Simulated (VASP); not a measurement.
# Ag3Au2 in VASP: single point with PBE

Aim: the single point of Ag3Au2 with PBE.

Everything below comes from runs of VASP 6.6.1. Logs are shortened: lines on timing, memory, paths and dates and some standing lists are left out, and cuts for length are marked.

**1. The cell of the first run**

The cell holds a slab with vacuum, 5 atoms: a = 2.915 Å, b = 2.915 Å, c = 24.461 Å, α = 90.00°, β = 90.00°, γ = 120.00°.

**2. Single point, PBE**

File INCAR:

```
PREC = Accurate
ENCUT = 400
EDIFF = 1E-6
ISMEAR = -1
SIGMA = 0.05
LREAL = False
LASPH = True
NELM = 120
ALGO = Normal
ISIF = 2
LWAVE = False
LCHARG = False
LDIPOL = True
IDIPOL = 3
DIPOL = 0.5 0.5 0.500
GGA = PE
NBANDS = 36
GGA_COMPAT = False
NELMDL = -8
```

File KPOINTS:

```
regular mesh
0
Gamma
  10 10 1
```

File POSCAR:

```
Ag3Au2
1.0
    2.9151757342      0.0000000000      0.0000000000
   -1.4575878671      2.5246162423      0.0000000000
    0.0000000000      0.0000000000     24.4612821566
Ag Au
3 2
Direct
    0.6666666667      0.3333333333      0.3066069862
    0.3333333334      0.6666666667      0.5000000000
    0.0000000000      0.0000000000      0.6933930138
    0.0000000000      0.0000000000      0.4033034931
    0.6666666667      0.3333333333      0.5966965069
```

Potentials or basis: VASP PAW PBE potentials, release 64 (Ag, Au).

On the command line:

```sh
> cat potpaw_PBE.64/Ag/POTCAR potpaw_PBE.64/Au/POTCAR > POTCAR
> mpirun -np 1 vasp_std > vasp.out
```

OUTCAR:

```text
PREC = Accurate
   ENCUT = 400
   EDIFF = 1E-6
   ISMEAR = -1
   LREAL = False
   LASPH = True
   NELM = 120
   ISIF = 2
   GGA = PE
   NELMDL = -8

 ion  position               nearest neighbor table
   1  0.667  0.333  0.307-   4 2.90   4 2.90   4 2.90
   2  0.333  0.667  0.500-   5 2.90   4 2.90   4 2.90   4 2.90   5 2.90   5 2.90
   3  0.000  0.000  0.693-   5 2.90   5 2.90   5 2.90
   4  0.000  0.000  0.403-   1 2.90   2 2.90   1 2.90   2 2.90   1 2.90   2 2.90
   5  0.667  0.333  0.597-   2 2.90   3 2.90   3 2.90   3 2.90   2 2.90   2 2.90

  LATTYP: Found a hexagonal cell.
 ALAT       =     2.9151757342
 C/A-ratio  =     8.3910146032

  Lattice vectors:

 A1 = (   2.9151757342,   0.0000000000,   0.0000000000)
 A2 = (  -1.4575878671,   2.5246162423,   0.0000000000)
 A3 = (   0.0000000000,   0.0000000000,  24.4612821566)

Analysis of symmetry for initial positions (statically):
=====================================================================
 Subroutine PRICEL returns:
 Original cell was already a primitive cell.

 Routine SETGRP: Setting up the symmetry group for a
 hexagonal supercell.

 Subroutine GETGRP returns: Found 12 space group operations
 (whereof  6 operations were pure point group operations)
 out of a pool of 24 trial point group operations.

The static configuration has the point symmetry C_3v.
 The point group associated with its full space group is D_3d.

Analysis of symmetry for dynamics (positions and initial velocities):
=====================================================================
 Subroutine PRICEL returns:
 Original cell was already a primitive cell.

 Routine SETGRP: Setting up the symmetry group for a
 hexagonal supercell.

 Subroutine GETGRP returns: Found 12 space group operations
 (whereof  6 operations were pure point group operations)
 out of a pool of 24 trial point group operations.

The dynamic configuration has the point symmetry C_3v.
 The point group associated with its full space group is D_3d.

 Subroutine INISYM returns: Found 12 space group operations
 (whereof  6 operations are pure point group operations),
 and found     1 'primitive' translations

----------------------------------------------------------------------------------------

                                     Primitive cell

  volume of cell :     180.0277

  direct lattice vectors                    reciprocal lattice vectors
     2.915175734  0.000000000  0.000000000     0.343032493  0.198049902  0.000000000
    -1.457587867  2.524616242  0.000000000     0.000000000  0.396099804  0.000000000
     0.000000000  0.000000000 24.461282157     0.000000000  0.000000000  0.040880931

  length of vectors
     2.915175734  2.915175734 24.461282157     0.396099804  0.396099804  0.040880931

  position of ions in fractional coordinates (direct lattice)
     0.666666667  0.333333333  0.306606986
     0.333333333  0.666666667  0.500000000
     0.000000000  0.000000000  0.693393014
     0.000000000  0.000000000  0.403303493
     0.666666667  0.333333333  0.596696507

  ion indices of the primitive-cell ions
   primitive index   ion index
                 1           1
                 2           2
                 3           3
                 4           4
                 5           5

----------------------------------------------------------------------------------------

 KPOINTS: regular mesh

Automatic generation of k-mesh.
 Grid dimensions read from file:
 generate k-points for:   10   10    1

 Generating k-lattice:

  Cartesian coordinates                     Fractional coordinates (reciprocal lattice)
     0.034303249  0.019804990  0.000000000     0.100000000 -0.000000000  0.000000000
     0.000000000  0.039609980  0.000000000     0.000000000  0.100000000  0.000000000
     0.000000000  0.000000000  0.040880931     0.000000000  0.000000000  1.000000000

  Length of vectors
     0.039609980  0.039609980  0.040880931

  Shift w.r.t. Gamma in fractional coordinates (k-lattice)
     0.000000000  0.000000000  0.000000000

 Subroutine IBZKPT returns following result:
 ===========================================

 Found     14 irreducible k-points:

 Following reciprocal coordinates:
            Coordinates               Weight
  0.000000  0.000000  0.000000      1.000000
  0.100000  0.000000  0.000000      6.000000
  0.200000  0.000000  0.000000      6.000000
  0.300000 -0.000000  0.000000      6.000000
  0.400000  0.000000  0.000000      6.000000
  0.500000 -0.000000  0.000000      3.000000
  0.100000  0.100000  0.000000      6.000000
  0.200000  0.100000  0.000000     12.000000
  0.300000  0.100000  0.000000     12.000000
  0.400000  0.100000  0.000000     12.000000
  0.200000  0.200000  0.000000      6.000000
  0.300000  0.200000  0.000000     12.000000
  0.400000  0.200000  0.000000      6.000000
  0.300000  0.300000  0.000000      6.000000
   k-points           NKPTS =     14   k-points in BZ     NKDIM =     14   number of bands    NBANDS=     36
   number of dos      NEDOS =    301   number of ions     NIONS =      5
   total plane-waves  NPLWV =  64000
   dimension x,y,z NGX =    20 NGY =   20 NGZ =  160
   dimension x,y,z NGXF=    40 NGYF=   40 NGZF=  320
   ions per type =               3   2
   NGX,Y,Z   is equivalent  to a cutoff of  11.41, 11.41, 10.87 a.u.
   NGXF,Y,Z  is equivalent  to a cutoff of  22.81, 22.81, 21.75 a.u.
 SYSTEM =  unknown system
   PREC   = accura    normal or accurate (medium, high low for compatibility)
   ISTART =      0    job   : 0-new  1-cont  2-samecut
   ICHARG =      2    charge: 1-file 2-atom 10-const
   ISPIN  =      1    spin polarized calculation?
   LNONCOLLINEAR =      F non collinear calculations
   LSORBIT =      F    spin-orbit coupling
   LASPH  =      T    aspherical Exc in radial PAW
   ENCUT  =  400.0 eV  29.40 Ry    5.42 a.u.   4.75  4.75 39.89*2*pi/ulx,y,z
   NELM   =    120;   NELMIN=  2; NELMDL= -8     # of ELM steps
   EDIFF  = 0.1E-05   stopping-criterion for ELM
   LREAL  =      F    real-space projection
   EDIFFG = 0.1E-04   stopping-criterion for IOM
   NSW    =      0    number of steps for IOM
   IBRION =     -1    ionic relax: 0-MD 1-quasi-New 2-CG
   NFREE  =      0    steps in history (QN), initial steepest desc. (CG)
   ISIF   =      2    stress and relaxation
   ISYM   =      2    0-nonsym 1-usesym 2-fastsym
   POTIM  = 0.5000    time-step for ionic-motion
   TEBEG  =    0.0;   TEEND  =   0.0 temperature during run
   PSTRESS=    0.0 pullay stress
   NELECT =      55.0000    total number of electrons
   NUPDOWN=      -1.0000    fix difference up-down
   EMIN   =  10.00;   EMAX   =-10.00  energy-range for DOS
   EFERMI =   0.00;   METHOD = LEGACY
   ISMEAR =    -1;   SIGMA  =   0.05  broadening in eV -4-tet -1-fermi 0-gaus
   EFERMI_NEDOS =   21; number of points for ismear=-14 and -15
   IALGO  =     38    algorithm
   IMIX   =      4    mixing-type and parameters
     AMIX     =   0.40;   BMIX     =  1.00
     AMIX_MAG =   1.60;   BMIX_MAG =  1.00
  volume/ion in A,a.u.               =      36.01       242.98
  Fermi-wavevector in a.u.,A,eV,Ry     =   1.102595  2.083602 16.540812  1.215715
  Thomas-Fermi vector in A             =   2.239040
   LORBIT       =      0    0 simple, 1 ext, 2 COOP (PROOUT), +10 PAW based schemes
   GGA     = PE    functional components
   LHFCALC =     F    Hartree Fock is set to
   AEXX    =    0.0000 exact exchange contribution
   IVDW    =     0    specifies the selected vdW correction
   LEPSILON=     F    determine dielectric tensor
   LRPA    =     F    only Hartree local field effects (RPA)
 non-spin polarized calculation
  energy-cutoff  :      400.00
  volume of cell :      180.03
 maximum number of plane-waves:      3295
 NGX is ok and might be reduce to    20
   NGX =  9   NGY =  9   NGZ = 79

 number of electron      54.9999982 magnetization

 dipolmoment           0.000000      0.000000     -0.000004 electrons x Angstroem

 Free energy of the ion-electron system (eV)
  ---------------------------------------------------
  ext. energy  EPLUGINS =         0.00000000
  ---------------------------------------------------
  free energy    TOTEN  =       -13.98065688 eV

  energy without entropy =      -13.96683519  energy(sigma->0) =      -13.97374604

 E-fermi :   1.6646     XC(G=0):  -6.6293

 val. band max:        1.6436505644   @ k =   0.4000   0.0000   0.0000
 cond. band min:       1.8315582279   @ k =   0.3000   0.2000   0.0000
 fundamental gap:      0.1879076635
 Fermi energy:         1.6646206898

 k-point     1 :       0.0000    0.0000    0.0000
  band No.  band energies     occupation
      1      -6.7975      2.00000
      2      -6.2934      2.00000
      3      -4.6674      2.00000
      4      -4.3522      2.00000
      5      -4.2570      2.00000
      6      -2.8685      2.00000
[... 28 lines left out ...]
     35       8.1281      0.00000
     36       8.5977      0.00000

 k-point     2 :       0.1000    0.0000    0.0000
  band No.  band energies     occupation
      1      -6.5056      2.00000
      2      -6.0047      2.00000
      3      -4.4723      2.00000
      4      -4.1584      2.00000
      5      -4.0379      2.00000
      6      -3.0713      2.00000
[... 28 lines left out ...]
     35       8.3547      0.00000
     36       8.8044      0.00000

 k-point     3 :       0.2000    0.0000    0.0000
  band No.  band energies     occupation
      1      -5.7260      2.00000
      2      -5.2780      2.00000
      3      -4.0900      2.00000
      4      -3.8173      2.00000
      5      -3.6268      2.00000
      6      -3.4590      2.00000
[... 28 lines left out ...]
     35       9.0432      0.00000
     36       9.4240      0.00000
[... 352 lines left out ...]
 k-point    13 :       0.4000    0.2000    0.0000
  band No.  band energies     occupation
      1      -4.2676      2.00000
      2      -4.1834      2.00000
      3      -3.9292      2.00000
      4      -3.8874      2.00000
      5      -3.8042      2.00000
      6      -3.6370      2.00000
[... 28 lines left out ...]
     35       8.2894      0.00000
     36       9.4164      0.00000

 k-point    14 :       0.3000    0.3000    0.0000
  band No.  band energies     occupation
      1      -3.9946      2.00000
      2      -3.9605      2.00000
      3      -3.7350      2.00000
      4      -3.7040      2.00000
      5      -3.4690      2.00000
      6      -3.4514      2.00000
[... 28 lines left out ...]
     35       7.8663      0.00000
     36       8.5258      0.00000

------------------------ aborting loop because EDIFF is reached ----------------------------------------

 vacuum level on the upper side and lower side of the slab       (xc-potential included)        -0.182        -0.182

  FORCE on cell =-STRESS in cart. coord.  units (eV):
  Direction    XX          YY          ZZ          XY          YZ          ZX
  --------------------------------------------------------------------------------------
  -------------------------------------------------------------------------------------
  Total        0.0113620      0.0113620      1.3067729      0.0000000      0.0000000      0.0000000
  in kB        0.1011171      0.1011171     11.6297769      0.0000000      0.0000000      0.0000000
  external PRESSURE =       3.9440037 kB  Pullay stress =       0.0000000 kB

 VOLUME and BASIS-vectors are now :
 -----------------------------------------------------------------------------
  energy-cutoff  :      400.00
  volume of cell :      180.03
      direct lattice vectors                 reciprocal lattice vectors
     2.915175734  0.000000000  0.000000000     0.343032493  0.198049902  0.000000000
    -1.457587867  2.524616242  0.000000000     0.000000000  0.396099804  0.000000000
     0.000000000  0.000000000 24.461282157     0.000000000  0.000000000  0.040880931

 POSITION                                       TOTAL-FORCE (eV/Angst)
 -----------------------------------------------------------------------------------
      1.45759      0.84154      7.50000         0.000000      0.000000     -0.222994
      0.00000      1.68308     12.23064         0.000000     -0.000000     -0.000000
      0.00000      0.00000     16.96128        -0.000000     -0.000000      0.222994
      0.00000      0.00000      9.86532         0.000000     -0.000000      0.134107
      1.45759      0.84154     14.59596        -0.000000      0.000000     -0.134107
 -----------------------------------------------------------------------------------
    total drift:                                0.000000      0.000000     -0.000430

  FREE ENERGIE OF THE ION-ELECTRON SYSTEM (eV)
  ---------------------------------------------------
  free  energy   TOTEN  =       -13.9806568834 eV

  energy  without entropy=      -13.9668351936  energy(sigma->0) =      -13.97374604

 vacuum level on the upper side and lower side of the slab         6.234         6.234
```

It took 2.1 min on 1 thread of Intel Xeon 8481C, shared host; peak memory 0.26 GiB.

What came out:

| Property | Result |
| --- | --- |
| Free energy | -13.9807 eV |
| Largest force | 0.223 eV/Å |
| Band gap on the k mesh | zero (an odd number of electrons rules out a gap without spin polarisation) |

Forces on the atoms (eV/Å):
```
Ag   0.000  0.000 -0.223
Ag   0.000  0.000  0.000
Ag   0.000  0.000  0.223
Au   0.000  0.000  0.134
Au   0.000  0.000 -0.134
```

Caveat: spin-orbit coupling is left out, which moves the levels of the heavy elements.

The gap in the log of VASP goes by the Fermi energy; the results here count the filled bands.